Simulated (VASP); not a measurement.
# Cd2S (P4/nmm) in VASP: single point with PBE

Aim: the single point of Cd2S with PBE.

Everything below comes from runs of VASP 6.6.1. Logs are shortened: lines on timing, memory, paths and dates and some standing lists are left out, and cuts for length are marked.

### Step 1. The cell of the first run

The structure is tetragonal, space group P4/nmm (No. 129). The conventional cell has a = 3.947 Å, b = 3.947 Å, c = 8.875 Å, α = 90.00°, β = 90.00°, γ = 90.00°. Cd (site symmetry 4mm) has 5 S at 2.68 to 2.80 Å within 3.5 Å. Cd (site symmetry -4m2) has 12 Cd at 2.79 to 3.95 Å and 4 S at 3.56 Å within 4.0 Å. S (site symmetry 4mm) has 9 Cd at 2.68 to 3.56 Å within 3.6 Å.

The cell was generated, and may not be a known phase.

### Step 2. Single point, PBE

Contents of INCAR:

```
PREC     = Accurate       # precision mode
ENCUT    = 500            # plane-wave cutoff, eV
EDIFF    = 1E-6           # SCF threshold, eV
ISMEAR   = 0              # smearing method
SIGMA    = 0.1            # smearing width, eV
LREAL    = False          # projectors in reciprocal space
LASPH    = True           # aspherical terms in the spheres
NELM     = 120            # most SCF steps
ALGO     = Normal         # electronic algorithm
ISIF     = 2              # what is computed and relaxed
LWAVE    = False          # write WAVECAR
LCHARG   = True           # write CHGCAR
GGA      = PE             # functional
LELF     = True           # ELF
LVHAR    = True         
NBANDS   = 39             # bands
GGA_COMPAT= False
```

Contents of KPOINTS:

```
regular mesh
0
Gamma
  4 4 2
```

Contents of POSCAR:

```
Cd2S
1.0
    3.9474365637      0.0000000000      0.0000000000
    0.0000000000      3.9474365637      0.0000000000
    0.0000000000      0.0000000000      8.8746476209
Cd S
4 2
Direct
    0.0000000000      0.5000000000      0.6366769819
    0.5000000000      0.0000000000      0.3633230181
    0.0000000000      0.0000000000      0.0000000000
    0.5000000000      0.5000000000      0.0000000000
    0.0000000000      0.5000000000      0.3343527053
    0.5000000000      0.0000000000      0.6656472947
```

Potentials or basis: VASP PAW PBE potentials, release 64 (Cd, S).

The run is started by

```
> cat potpaw_PBE.64/Cd/POTCAR potpaw_PBE.64/S/POTCAR > POTCAR
> mpirun -np 1 vasp_std > vasp.out
```

OUTCAR:

```text
PREC = Accurate
   ENCUT = 500
   EDIFF = 1E-6
   ISMEAR = 0
   LREAL = False
   LASPH = True
   NELM = 120
   ISIF = 2
   GGA = PE

 ion  position               nearest neighbor table
   1  0.000  0.500  0.637-   5 2.68   6 2.80   6 2.80   6 2.80   6 2.80   2 3.70   2 3.70   2 3.70
                             2 3.70   4 3.78   3 3.78   4 3.78   3 3.78
   2  0.500  0.000  0.363-   6 2.68   5 2.80   5 2.80   5 2.80   5 2.80   1 3.70   1 3.70   1 3.70
                             1 3.70   3 3.78   4 3.78   4 3.78   3 3.78
   3  0.000  0.000  0.000-   4 2.79   4 2.79   4 2.79   4 2.79   2 3.78   2 3.78   1 3.78   1 3.78

   4  0.500  0.500  0.000-   3 2.79   3 2.79   3 2.79   3 2.79   2 3.78   1 3.78   1 3.78   2 3.78

   5  0.000  0.500  0.334-   1 2.68   2 2.80   2 2.80   2 2.80   2 2.80
   6  0.500  0.000  0.666-   2 2.68   1 2.80   1 2.80   1 2.80   1 2.80

  LATTYP: Found a simple tetragonal cell.
 ALAT       =     3.9474365637
 C/A-ratio  =     2.2482052536

  Lattice vectors:

 A1 = (   3.9474365637,   0.0000000000,   0.0000000000)
 A2 = (   0.0000000000,   3.9474365637,   0.0000000000)
 A3 = (   0.0000000000,   0.0000000000,   8.8746476209)

Analysis of symmetry for initial positions (statically):
=====================================================================
 Subroutine PRICEL returns:
 Original cell was already a primitive cell.

 Routine SETGRP: Setting up the symmetry group for a
 simple tetragonal supercell.

 Subroutine GETGRP returns: Found 16 space group operations
 (whereof  8 operations were pure point group operations)
 out of a pool of 16 trial point group operations.

The static configuration has the point symmetry D_2d.
 The point group associated with its full space group is D_4h.

Analysis of symmetry for dynamics (positions and initial velocities):
=====================================================================
 Subroutine PRICEL returns:
 Original cell was already a primitive cell.

 Routine SETGRP: Setting up the symmetry group for a
 simple tetragonal supercell.

 Subroutine GETGRP returns: Found 16 space group operations
 (whereof  8 operations were pure point group operations)
 out of a pool of 16 trial point group operations.

The dynamic configuration has the point symmetry D_2d.
 The point group associated with its full space group is D_4h.

 Subroutine INISYM returns: Found 16 space group operations
 (whereof  8 operations are pure point group operations),
 and found     1 'primitive' translations

----------------------------------------------------------------------------------------

                                     Primitive cell

  volume of cell :     138.2870

  direct lattice vectors                    reciprocal lattice vectors
     3.947436564  0.000000000  0.000000000     0.253328960  0.000000000  0.000000000
     0.000000000  3.947436564  0.000000000     0.000000000  0.253328960  0.000000000
     0.000000000  0.000000000  8.874647621     0.000000000  0.000000000  0.112680530

  length of vectors
     3.947436564  3.947436564  8.874647621     0.253328960  0.253328960  0.112680530

  position of ions in fractional coordinates (direct lattice)
     0.000000000  0.500000000  0.636676982
     0.500000000  0.000000000  0.363323018
     0.000000000  0.000000000  0.000000000
     0.500000000  0.500000000  0.000000000
     0.000000000  0.500000000  0.334352705
     0.500000000  0.000000000  0.665647295

  ion indices of the primitive-cell ions
   primitive index   ion index
                 1           1
                 2           2
                 3           3
                 4           4
                 5           5
                 6           6

----------------------------------------------------------------------------------------

 KPOINTS: regular mesh

Automatic generation of k-mesh.
 Grid dimensions read from file:
 generate k-points for:    4    4    2

 Generating k-lattice:

  Cartesian coordinates                     Fractional coordinates (reciprocal lattice)
     0.063332240  0.000000000  0.000000000     0.250000000  0.000000000  0.000000000
     0.000000000  0.063332240  0.000000000     0.000000000  0.250000000  0.000000000
     0.000000000  0.000000000  0.056340265     0.000000000  0.000000000  0.500000000

  Length of vectors
     0.063332240  0.063332240  0.056340265

  Shift w.r.t. Gamma in fractional coordinates (k-lattice)
     0.000000000  0.000000000  0.000000000

 Subroutine IBZKPT returns following result:
 ===========================================

 Found     12 irreducible k-points:

 Following reciprocal coordinates:
            Coordinates               Weight
  0.000000  0.000000  0.000000      1.000000
  0.250000  0.000000  0.000000      4.000000
  0.500000  0.000000  0.000000      2.000000
  0.250000  0.250000  0.000000      4.000000
  0.500000  0.250000  0.000000      4.000000
  0.500000  0.500000  0.000000      1.000000
  0.000000  0.000000  0.500000      1.000000
  0.250000  0.000000  0.500000      4.000000
  0.500000  0.000000  0.500000      2.000000
  0.250000  0.250000  0.500000      4.000000
  0.500000  0.250000  0.500000      4.000000
  0.500000  0.500000  0.500000      1.000000
   k-points           NKPTS =     12   k-points in BZ     NKDIM =     12   number of bands    NBANDS=     39
   number of dos      NEDOS =    301   number of ions     NIONS =      6
   total plane-waves  NPLWV =  63000
   dimension x,y,z NGX =    30 NGY =   30 NGZ =   70
   dimension x,y,z NGXF=    60 NGYF=   60 NGZF=  140
   ions per type =               4   2
   NGX,Y,Z   is equivalent  to a cutoff of  12.63, 12.63, 13.11 a.u.
   NGXF,Y,Z  is equivalent  to a cutoff of  25.27, 25.27, 26.23 a.u.
 SYSTEM =  unknown system
   PREC   = accura    normal or accurate (medium, high low for compatibility)
   ISTART =      0    job   : 0-new  1-cont  2-samecut
   ICHARG =      2    charge: 1-file 2-atom 10-const
   ISPIN  =      1    spin polarized calculation?
   LNONCOLLINEAR =      F non collinear calculations
   LSORBIT =      F    spin-orbit coupling
   LASPH  =      T    aspherical Exc in radial PAW
   ENCUT  =  500.0 eV  36.75 Ry    6.06 a.u.   7.20  7.20 16.18*2*pi/ulx,y,z
   NELM   =    120;   NELMIN=  2; NELMDL= -5     # of ELM steps
   EDIFF  = 0.1E-05   stopping-criterion for ELM
   LREAL  =      F    real-space projection
   EDIFFG = 0.1E-04   stopping-criterion for IOM
   NSW    =      0    number of steps for IOM
   IBRION =     -1    ionic relax: 0-MD 1-quasi-New 2-CG
   NFREE  =      0    steps in history (QN), initial steepest desc. (CG)
   ISIF   =      2    stress and relaxation
   ISYM   =      2    0-nonsym 1-usesym 2-fastsym
   POTIM  = 0.5000    time-step for ionic-motion
   TEBEG  =    0.0;   TEEND  =   0.0 temperature during run
   PSTRESS=    0.0 pullay stress
   NELECT =      60.0000    total number of electrons
   NUPDOWN=      -1.0000    fix difference up-down
   EMIN   =  10.00;   EMAX   =-10.00  energy-range for DOS
   EFERMI =   0.00;   METHOD = LEGACY
   ISMEAR =     0;   SIGMA  =   0.10  broadening in eV -4-tet -1-fermi 0-gaus
   EFERMI_NEDOS =   21; number of points for ismear=-14 and -15
   IALGO  =     38    algorithm
   IMIX   =      4    mixing-type and parameters
     AMIX     =   0.40;   BMIX     =  1.00
     AMIX_MAG =   1.60;   BMIX_MAG =  1.00
  volume/ion in A,a.u.               =      23.05       155.53
  Fermi-wavevector in a.u.,A,eV,Ry     =   1.239362  2.342054 20.898789  1.536018
  Thomas-Fermi vector in A             =   2.373848
   LORBIT       =      0    0 simple, 1 ext, 2 COOP (PROOUT), +10 PAW based schemes
   GGA     = PE    functional components
   LHFCALC =     F    Hartree Fock is set to
   AEXX    =    0.0000 exact exchange contribution
   IVDW    =     0    specifies the selected vdW correction
   LEPSILON=     F    determine dielectric tensor
   LRPA    =     F    only Hartree local field effects (RPA)
 non-spin polarized calculation
 Gauss-broadening in eV      SIGMA  =   0.10
  energy-cutoff  :      500.00
  volume of cell :      138.29
 maximum number of plane-waves:      3544
 NGX is ok and might be reduce to    30

 number of electron      60.0000032 magnetization

 Free energy of the ion-electron system (eV)
  ---------------------------------------------------
  ext. energy  EPLUGINS =         0.00000000
  ---------------------------------------------------
  free energy    TOTEN  =       -12.12855629 eV

  energy without entropy =      -12.12207890  energy(sigma->0) =      -12.12531759

 E-fermi :   3.1218     XC(G=0): -10.0961

 val. band max:        2.9236811522   @ k =   0.0000   0.0000   0.0000
 cond. band min:       3.1466212812   @ k =   0.0000   0.0000   0.0000
 fundamental gap:      0.2229401290
 Fermi energy:         3.1218132364

 k-point     1 :       0.0000    0.0000    0.0000
  band No.  band energies     occupation
      1     -10.3965      2.00000
      2     -10.0035      2.00000
      3      -7.1553      2.00000
      4      -6.8719      2.00000
      5      -6.7057      2.00000
      6      -6.2154      2.00000
[... 31 lines left out ...]
     38       9.2460      0.00000
     39      10.7420      0.00000

 k-point     2 :       0.2500    0.0000    0.0000
  band No.  band energies     occupation
      1     -10.1299      2.00000
      2      -9.8329      2.00000
      3      -6.8810      2.00000
      4      -6.6102      2.00000
      5      -6.4478      2.00000
      6      -6.1752      2.00000
[... 31 lines left out ...]
     38       9.3514      0.00000
     39       9.3954      0.00000

 k-point     3 :       0.5000    0.0000    0.0000
  band No.  band energies     occupation
      1      -9.7277      2.00000
      2      -9.7277      2.00000
      3      -6.1277      2.00000
      4      -6.1277      2.00000
      5      -6.0934      2.00000
      6      -6.0934      2.00000
[... 328 lines left out ...]
 k-point    11 :       0.5000    0.2500    0.5000
  band No.  band energies     occupation
      1      -9.7452      2.00000
      2      -9.7452      2.00000
      3      -6.5500      2.00000
      4      -6.5500      2.00000
      5      -6.2536      2.00000
      6      -6.2536      2.00000
[... 31 lines left out ...]
     38       7.9537      0.00000
     39       9.6631      0.00000

 k-point    12 :       0.5000    0.5000    0.5000
  band No.  band energies     occupation
      1      -9.7632      2.00000
      2      -9.7632      2.00000
      3      -6.7571      2.00000
      4      -6.7571      2.00000
      5      -6.3928      2.00000
      6      -6.3928      2.00000
[... 31 lines left out ...]
     38       9.4004      0.00000
     39       9.4747      0.00000

------------------------ aborting loop because EDIFF is reached ----------------------------------------

  FORCE on cell =-STRESS in cart. coord.  units (eV):
  Direction    XX          YY          ZZ          XY          YZ          ZX
  --------------------------------------------------------------------------------------
  -------------------------------------------------------------------------------------
  Total        0.4905984      0.4905984      0.7632823      0.0000000      0.0000000     -0.0000000
  in kB        5.6840158      5.6840158      8.8432997      0.0000000      0.0000000     -0.0000000
  external PRESSURE =       6.7371104 kB  Pullay stress =       0.0000000 kB

 VOLUME and BASIS-vectors are now :
 -----------------------------------------------------------------------------
  energy-cutoff  :      500.00
  volume of cell :      138.29
      direct lattice vectors                 reciprocal lattice vectors
     3.947436564  0.000000000  0.000000000     0.253328960  0.000000000  0.000000000
     0.000000000  3.947436564  0.000000000     0.000000000  0.253328960  0.000000000
     0.000000000  0.000000000  8.874647621     0.000000000  0.000000000  0.112680530

 POSITION                                       TOTAL-FORCE (eV/Angst)
 -----------------------------------------------------------------------------------
      0.00000      1.97372      5.65028         0.000000      0.000000     -0.044261
      1.97372      0.00000      3.22436         0.000000     -0.000000      0.044261
      0.00000      0.00000      0.00000         0.000000     -0.000000      0.000000
      1.97372      1.97372      0.00000         0.000000      0.000000      0.000000
      0.00000      1.97372      2.96726         0.000000      0.000000     -0.076063
      1.97372      0.00000      5.90739         0.000000      0.000000      0.076063
 -----------------------------------------------------------------------------------
    total drift:                                0.000000      0.000000      0.000000

  FREE ENERGIE OF THE ION-ELECTRON SYSTEM (eV)
  ---------------------------------------------------
  free  energy   TOTEN  =       -12.1285562864 eV

  energy  without entropy=      -12.1220788956  energy(sigma->0) =      -12.12531759
```

Wall time 74 s (1 thread of Intel Xeon (Emerald Rapids), shared host); peak memory 0.25 GiB.

What came out:

| Property | Result |
| --- | --- |
| Free energy | -12.1286 eV |
| Pressure | 0.7 GPa |
| Largest force | 0.076 eV/Å |
| Band gap on the k mesh | zero (bands 30 and 31 overlap by 0.86 eV) |

Forces in eV/Å, atoms in the order of the input:
```
Cd   0.000  0.000 -0.044
Cd   0.000  0.000  0.044
Cd   0.000  0.000  0.000
Cd   0.000  0.000  0.000
S    0.000  0.000 -0.076
S    0.000  0.000  0.076
```

Caveat: the k points lie up to 0.40 Å⁻¹ apart, too coarse for converged energies and pressures of a metal.

The gap in the log of VASP goes by the Fermi energy; the results here count the filled bands.